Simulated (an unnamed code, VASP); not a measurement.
One calculation of Os, two programs

```xyz
1
Lattice="0.0000 1.9246 1.9246 1.9246 0.0000 1.9246 1.9246 1.9246 0.0000" Properties=species:S:1:pos:R:3 pbc="T T T"
Os    0.0000    0.0000    0.0000
```

Alike in both runs: task single point; functional PBEsol; k mesh 18 × 18 × 18; occupations gaussian, width 0.1 eV; no spin polarisation.

|  | VASP | unnamed code |
| --- | --- | --- |
| version | VASP 6.6.1 | unnamed code |
| potentials or method | VASP PAW PBE potentials, release 64 (Os) | scalar-relativistic, plane waves, PAW |
| plane-wave cutoff (eV) | 520 | 420 |
| valence electrons in the cell | 8 | 16 |

|  | VASP | unnamed code | unnamed code less VASP |
| --- | --- | --- | --- |
| gap on the k mesh at the Fermi level (eV) | none | none | - |
| pressure (GPa) | -8.8 | -9.1 | -0.31 |

VASP's potentials were made for PBE, not for PBEsol. A gap of «none» marks a metal or a gap that the smearing closes. VASP's potentials hold 8 valence electrons a cell and the unnamed code's 16, so a difference there can come from the potentials and not from the codes.

Spin-orbit coupling is off throughout.

Cost of the runs:

|  | VASP | unnamed code |
| --- | --- | --- |
| wall time | not given | 4.3 s |
| run on | 1 core | 1 thread |
| processor | Intel Xeon 6975P-C (Granite Rapids) | not recorded |
| launch command | `mpirun -np 1 vasp_std > vasp.out` | `dft run input.yaml --threads 1 --pin off --max-ram 1331MiB --backend cpu --events-out ev --progress --plain --runs-dir out` |

Each run was timed once on a shared host, so it is rough. A run may also have computed things that aren't shown. The unnamed code was a development build.
